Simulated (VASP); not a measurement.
# La2Si2NiO2 (an interface model) in VASP: notebook

The runs below take La2Si2NiO2 (an interface model) through single point, with PBE.

Everything below comes from runs of VASP 6.6.1. Logs are shortened: lines on timing, memory, paths and dates and some standing lists are left out, and cuts for length are marked.

## 1. The cell of the first run

The cell holds layers of an interface, 7 atoms: a = 3.952 Å, b = 3.952 Å, c = 20.310 Å, α = 90.00°, β = 90.00°, γ = 120.00°.

## 2. Single point, PBE

The input, INCAR:

```
SYSTEM = La2Si2NiO2
PREC     = Accurate       ! precision mode
ENCUT    = 520            ! plane-wave cutoff, eV
EDIFF    = 1E-6           ! SCF threshold, eV
ISMEAR   = 1              ! smearing method
SIGMA    = 0.1            ! smearing width, eV
LREAL    = .False.        ! projectors in reciprocal space
LASPH    = .True.         ! aspherical terms in the spheres
NELM     = 200            ! most SCF steps
ALGO     = Normal         ! electronic algorithm
ISIF     = 2              ! what is computed and relaxed
LWAVE    = .False.        ! write WAVECAR
LCHARG   = .False.        ! write CHGCAR
LDIPOL   = .True.       
IDIPOL   = 3            
DIPOL    = 0.5 0.5 0.501
GGA      = PE             ! functional
NBANDS   = 35             ! bands
GGA_COMPAT= .False.      
LMAXMIX  = 6              ! l up to which the mixer works
NELMDL   = -8
```

The input, KPOINTS:

```
regular mesh
0
Gamma
  8 8 1
  0 0 0
```

The input, POSCAR:

```
La2Si2NiO2
1.0
    3.9524619559      0.0000000000      0.0000000000
   -1.9762309780      3.4229324613      0.0000000000
    0.0000000000      0.0000000000     20.3104678967
O La Si Ni
2 2 2 1
Direct
    0.3333333333      0.6666666667      0.3115019862
    0.0000000000      0.0000000000      0.4210180685
    0.6666666667      0.3333333333      0.3423691377
    0.3333333333      0.6666666667      0.4866653465
    0.3333333333      0.6666666667      0.6267519970
    0.6666666667      0.3333333333      0.6731493234
    1.0000000000      0.0000000000      0.6441976647
```

Potentials or basis: VASP PAW PBE potentials, release 64 (O, La, Si, Ni).

Command:

```sh
cat potpaw_PBE.64/O/POTCAR potpaw_PBE.64/La/POTCAR potpaw_PBE.64/Si/POTCAR potpaw_PBE.64/Ni/POTCAR > POTCAR
mpirun -np 1 vasp_std > vasp.out
```

OUTCAR:

```text
SYSTEM = La2Si2NiO2
   PREC = Accurate
   ENCUT = 520
   EDIFF = 1E-6
   ISMEAR = 1
   LREAL = .False.
   LASPH = .True.
   NELM = 200
   ISIF = 2
   GGA = PE
   NELMDL = -8

 ion  position               nearest neighbor table
   1  0.333  0.667  0.312-   3 2.37   3 2.37   3 2.37
   2  0.000  0.000  0.421-   4 2.64   4 2.64   4 2.64   3 2.79   3 2.79   3 2.79
   3  0.667  0.333  0.342-   1 2.37   1 2.37   1 2.37   2 2.79   2 2.79   2 2.79
   4  0.333  0.667  0.487-   2 2.64   2 2.64   2 2.64   5 2.85
   5  0.333  0.667  0.627-   7 2.31   7 2.31   7 2.31   6 2.47   6 2.47   6 2.47   4 2.85
   6  0.667  0.333  0.673-   7 2.36   7 2.36   7 2.36   5 2.47   5 2.47   5 2.47
   7  0.000  0.000  0.644-   5 2.31   5 2.31   5 2.31   6 2.36   6 2.36   6 2.36

  LATTYP: Found a hexagonal cell.
 ALAT       =     3.9524619559
 C/A-ratio  =     5.1386877656

  Lattice vectors:

 A1 = (   3.9524619559,   0.0000000000,   0.0000000000)
 A2 = (  -1.9762309780,   3.4229324613,   0.0000000000)
 A3 = (   0.0000000000,   0.0000000000,  20.3104678967)

Analysis of symmetry for initial positions (statically):
=====================================================================
 Subroutine PRICEL returns:
 Original cell was already a primitive cell.

 Routine SETGRP: Setting up the symmetry group for a
 hexagonal supercell.

 Subroutine GETGRP returns: Found  6 space group operations
 (whereof  6 operations were pure point group operations)
 out of a pool of 24 trial point group operations.

The static configuration has the point symmetry C_3v.

Analysis of symmetry for dynamics (positions and initial velocities):
=====================================================================
 Subroutine PRICEL returns:
 Original cell was already a primitive cell.

 Routine SETGRP: Setting up the symmetry group for a
 hexagonal supercell.

 Subroutine GETGRP returns: Found  6 space group operations
 (whereof  6 operations were pure point group operations)
 out of a pool of 24 trial point group operations.

The dynamic configuration has the point symmetry C_3v.

 Subroutine INISYM returns: Found  6 space group operations
 (whereof  6 operations are pure point group operations),
 and found     1 'primitive' translations

----------------------------------------------------------------------------------------

                                     Primitive cell

[... 95 lines left out ...]
   PSTRESS=    0.0 pullay stress
   NELECT =      52.0000    total number of electrons
   NUPDOWN=      -1.0000    fix difference up-down
   EMIN   =  10.00;   EMAX   =-10.00  energy-range for DOS
   EFERMI =   0.00;   METHOD = LEGACY
   ISMEAR =     1;   SIGMA  =   0.10  broadening in eV -4-tet -1-fermi 0-gaus
   EFERMI_NEDOS =   21; number of points for ismear=-14 and -15
   IALGO  =     38    algorithm
   IMIX   =      4    mixing-type and parameters
     AMIX     =   0.40;   BMIX     =  1.00
     AMIX_MAG =   1.60;   BMIX_MAG =  1.00
  volume/ion in A,a.u.               =      39.25       264.90
  Fermi-wavevector in a.u.,A,eV,Ry     =   0.939898  1.776149 12.019493  0.883408
  Thomas-Fermi vector in A             =   2.067256
   LORBIT       =      0    0 simple, 1 ext, 2 COOP (PROOUT), +10 PAW based schemes
   GGA     = PE    functional components
   LHFCALC =     F    Hartree Fock is set to
   AEXX    =    0.0000 exact exchange contribution
   IVDW    =     0    specifies the selected vdW correction
   LEPSILON=     F    determine dielectric tensor
   LRPA    =     F    only Hartree local field effects (RPA)
 non-spin polarized calculation
 Methfessel and Paxton  Order N= 1 SIGMA  =   0.10
  energy-cutoff  :      520.00
  volume of cell :      274.78
 maximum number of plane-waves:      7485
 NGX is ok and might be reduce to    30
   NGX = 15   NGY = 15   NGZ = 75

 dipolmoment           0.000000      0.000000     -0.097225 electrons x Angstroem

 number of electron      52.0000001 magnetization

 dipolmoment           0.000000      0.000000      0.147380 electrons x Angstroem

 Free energy of the ion-electron system (eV)
  ---------------------------------------------------
  ext. energy  EPLUGINS =         0.00000000
  ---------------------------------------------------
  free energy    TOTEN  =       -46.16600282 eV

  energy without entropy =      -46.15531512  energy(sigma->0) =      -46.16244025

 E-fermi :   1.9827     XC(G=0):  -5.4699

 val. band max:        1.9823196845   @ k =   0.1250   0.1250   0.0000
 cond. band min:       1.9906583837   @ k =   0.3750   0.1250   0.0000
 fundamental gap:      0.0083386992
 Fermi energy:         1.9827108604

 k-point     1 :       0.0000    0.0000    0.0000
  band No.  band energies     occupation
      1     -31.1301      2.00000
      2     -31.0004      2.00000
      3     -17.1460      2.00000
      4     -16.5202      2.00000
      5     -14.5244      2.00000
      6     -14.5244      2.00000
[... 369 lines left out ...]
     34       3.8378     -0.00000
     35       3.8625     -0.00000

------------------------ aborting loop because EDIFF is reached ----------------------------------------

 vacuum level on the upper side and lower side of the slab       (xc-potential included)         0.952        -0.969

  FORCE on cell =-STRESS in cart. coord.  units (eV):
  Direction    XX          YY          ZZ          XY          YZ          ZX
  --------------------------------------------------------------------------------------
  -------------------------------------------------------------------------------------
  Total       -4.1862174     -4.1862174     -0.1695361      0.0000000      0.0000000     -0.0000000
  in kB      -24.4087989    -24.4087989     -0.9885233      0.0000000      0.0000000     -0.0000000
  external PRESSURE =     -16.6020403 kB  Pullay stress =       0.0000000 kB

 VOLUME and BASIS-vectors are now :
 -----------------------------------------------------------------------------
  energy-cutoff  :      520.00
  volume of cell :      274.78
      direct lattice vectors                 reciprocal lattice vectors
     3.952461956  0.000000000  0.000000000     0.253006863  0.146073580  0.000000000
    -1.976230978  3.422932461  0.000000000     0.000000000  0.292147161  0.000000000
     0.000000000  0.000000000 20.310467897     0.000000000  0.000000000  0.049235695

 POSITION                                       TOTAL-FORCE (eV/Angst)
 -----------------------------------------------------------------------------------
     -0.00000      2.28195      6.32675        -0.000000      0.000000      0.024131
      0.00000      0.00000      8.55107        -0.000000      0.000000     -0.027381
      1.97623      1.14098      6.95368         0.000000     -0.000000     -0.004214
     -0.00000      2.28195      9.88440         0.000000     -0.000000      0.025898
     -0.00000      2.28195     12.72963        -0.000000      0.000000      0.011292
      1.97623      1.14098     13.67198        -0.000000      0.000000     -0.040352
      0.00000      0.00000     13.08396        -0.000000      0.000000      0.010626
 -----------------------------------------------------------------------------------
    total drift:                                0.000000      0.000000     -0.000396

  FREE ENERGIE OF THE ION-ELECTRON SYSTEM (eV)
  ---------------------------------------------------
  free  energy   TOTEN  =       -46.1660028182 eV

  energy  without entropy=      -46.1553151182  energy(sigma->0) =      -46.16244025

 vacuum level on the upper side and lower side of the slab         6.464         4.494
```

OSZICAR:

```text
N       E                     dE             d eps       ncg     rms          rms(c)
DAV:   1     0.646737525313E+03    0.64674E+03   -0.19738E+04   700   0.167E+03
[... 24 lines left out ...]
DAV:  26    -0.461657077978E+02   -0.33007E-03   -0.64659E-05  1040   0.389E-02    0.111E-02
DAV:  27    -0.461658669430E+02   -0.15915E-03   -0.31426E-05  1056   0.232E-02    0.112E-02
DAV:  28    -0.461659441547E+02   -0.77212E-04   -0.11443E-05   952   0.161E-02    0.776E-03
DAV:  29    -0.461659889645E+02   -0.44810E-04   -0.13385E-05   976   0.145E-02    0.673E-03
DAV:  30    -0.461659969022E+02   -0.79377E-05   -0.26530E-06   816   0.129E-02    0.406E-03
DAV:  31    -0.461660021268E+02   -0.52246E-05   -0.74654E-06  1008   0.131E-02    0.357E-03
DAV:  32    -0.461660028182E+02   -0.69147E-06   -0.59458E-07   680   0.849E-03
   1 F= -.46166003E+02 E0= -.46162440E+02  d E =-.106877E-01
```

Wall time 6.2 min (1 thread of Intel Xeon 8481C, shared host); peak memory 0.45 GiB.

Results:

| Item | Value |
| --- | --- |
| Free energy | -46.1660 eV |
| Largest force | 0.040 eV/Å |
| Band gap on the k mesh | zero (bands 26 and 27 overlap by 0.83 eV) |

Forces in eV/Å, atoms in the order of the input:
```
O    0.000  0.000  0.024
O    0.000  0.000 -0.027
La   0.000  0.000 -0.004
La   0.000  0.000  0.026
Si   0.000  0.000  0.011
Si   0.000  0.000 -0.040
Ni   0.000  0.000  0.011
```

Levels at points of the mesh, in eV from the Fermi level:
| k point | band 22 | band 23 | band 24 | band 25 | band 26 | band 27 | band 28 | band 29 | band 30 | band 31 |
| --- | --- | --- | --- | --- | --- | --- | --- | --- | --- | --- |
| (0.00, 0.00, 0.00) | -2.10 | -2.10 | -0.41 | 0.63 | 0.78 | 0.78 | 1.17 | 1.28 | 1.28 | 1.37 |
| (0.50, 0.00, 0.00) | -2.94 | -2.17 | -1.90 | -1.37 | -0.55 | -0.06 | 1.01 | 1.40 | 1.63 | 1.65 |

Caveat: spin-orbit coupling is left out, which moves the levels of the heavy elements.

## 3. Single point, PBE

The input, INCAR:

```
  ALGO = Normal
  DIPOL = 0.5 0.5 0.501
  EDIFF = 1E-6
  ENCUT = 520
  GGA = PE
  GGA_COMPAT = False
  IDIPOL = 3
  ISIF = 2
  ISMEAR = 1
  LASPH = True
  LCHARG = False
  LDIPOL = True
  LMAXMIX = 6
  LREAL = False
  LWAVE = False
  NBANDS = 35
  NELM = 200
  NELMDL = -8
  PREC = Accurate
  SIGMA = 0.1
```

The input, KPOINTS:

```
k-points
0
Gamma
  12 12 1
```

The input, POSCAR:

```
La2Si2NiO2
1.0
    3.9524619559      0.0000000000      0.0000000000
   -1.9762309780      3.4229324613      0.0000000000
    0.0000000000      0.0000000000     20.3104678967
O La Si Ni
2 2 2 1
Direct
    0.3333333333      0.6666666667      0.3109820064
    0.0000000000      0.0000000000      0.4202460919
    0.6666666667      0.3333333333      0.3417276965
    0.3333333333      0.6666666667      0.4861949633
    0.3333333333      0.6666666667      0.6261694464
    0.6666666667      0.3333333333      0.6748489727
    1.0000000000      0.0000000000      0.6454843467
```

Potentials or basis: VASP PAW PBE potentials, release 64 (O, La, Si, Ni).

Command:

```sh
cat potpaw_PBE.64/O/POTCAR potpaw_PBE.64/La/POTCAR potpaw_PBE.64/Si/POTCAR potpaw_PBE.64/Ni/POTCAR > POTCAR
mpirun -np 1 vasp_std > vasp.out
```

OUTCAR:

```text
EDIFF = 1E-6
   ENCUT = 520
   GGA = PE
   ISIF = 2
   ISMEAR = 1
   LASPH = True
   LREAL = False
   NELM = 200
   NELMDL = -8
   PREC = Accurate

 ion  position               nearest neighbor table
   1  0.333  0.667  0.311-   3 2.37   3 2.37   3 2.37
   2  0.000  0.000  0.420-   4 2.65   4 2.65   4 2.65   3 2.78   3 2.78   3 2.78
   3  0.667  0.333  0.342-   1 2.37   1 2.37   1 2.37   2 2.78   2 2.78   2 2.78
   4  0.333  0.667  0.486-   2 2.65   2 2.65   2 2.65   5 2.84
   5  0.333  0.667  0.626-   7 2.32   7 2.32   7 2.32   6 2.49   6 2.49   6 2.49   4 2.84
   6  0.667  0.333  0.675-   7 2.36   7 2.36   7 2.36   5 2.49   5 2.49   5 2.49
   7  0.000  0.000  0.645-   5 2.32   5 2.32   5 2.32   6 2.36   6 2.36   6 2.36

[... 931 lines left out ...]
  in kB      -26.4395952    -26.4395952     -0.3631165      0.0000000      0.0000000     -0.0000000
  external PRESSURE =     -17.7474356 kB  Pullay stress =       0.0000000 kB

 VOLUME and BASIS-vectors are now :
 -----------------------------------------------------------------------------
  energy-cutoff  :      520.00
  volume of cell :      274.78
      direct lattice vectors                 reciprocal lattice vectors
     3.952461956  0.000000000  0.000000000     0.253006863  0.146073580  0.000000000
    -1.976230978  3.422932461  0.000000000     0.000000000  0.292147161  0.000000000
     0.000000000  0.000000000 20.310467897     0.000000000  0.000000000  0.049235695

 POSITION                                       TOTAL-FORCE (eV/Angst)
 -----------------------------------------------------------------------------------
     -0.00000      2.28195      6.31619        -0.000000     -0.000000      0.008240
      0.00000      0.00000      8.53539        -0.000000      0.000000     -0.009217
      1.97623      1.14098      6.94065        -0.000000      0.000000      0.001066
     -0.00000      2.28195      9.87485         0.000000     -0.000000      0.001230
     -0.00000      2.28195     12.71779         0.000000      0.000000     -0.002921
      1.97623      1.14098     13.70650        -0.000000      0.000000      0.006270
      0.00000      0.00000     13.11009        -0.000000      0.000000     -0.004668
 -----------------------------------------------------------------------------------
    total drift:                                0.000000     -0.000000      0.003977

  FREE ENERGIE OF THE ION-ELECTRON SYSTEM (eV)
  ---------------------------------------------------
  free  energy   TOTEN  =       -46.1628785705 eV

  energy  without entropy=      -46.1552963420  energy(sigma->0) =      -46.16035116

 vacuum level on the upper side and lower side of the slab         6.372         4.377
```

stdout:

```text
POSCAR found type information on POSCAR O LaSiNi
 POSCAR found :  4 types and       7 ions
 scaLAPACK will be used
 LDA part: xc-table for (Slater+PW92), standard interpolation
 POSCAR, INCAR and KPOINTS ok, starting setup
 FFT: planning ... GRIDC
 FFT: planning ... GRID_SOFT
 FFT: planning ... GRID
 WAVECAR not read
 entering main loop
```

Run time: 9.6 min. Hardware: 1 thread of Intel Xeon 8481C, shared host; peak memory 0.53 GiB.

Results:

| Property | Result |
| --- | --- |
| Free energy | -46.1629 eV |
| Largest force | 0.009 eV/Å |
| Band gap on the k mesh | zero (bands 26 and 27 overlap by 0.87 eV) |

Forces in eV/Å, atoms in the order of the input:
```
O    0.000  0.000  0.008
O    0.000  0.000 -0.009
La   0.000  0.000  0.001
La   0.000  0.000  0.001
Si   0.000  0.000 -0.003
Si   0.000  0.000  0.006
Ni   0.000  0.000 -0.005
```

Caveat: spin-orbit coupling is left out, which moves the levels of the heavy elements.

The gap in the log of VASP goes by the Fermi energy; the results here count the filled bands.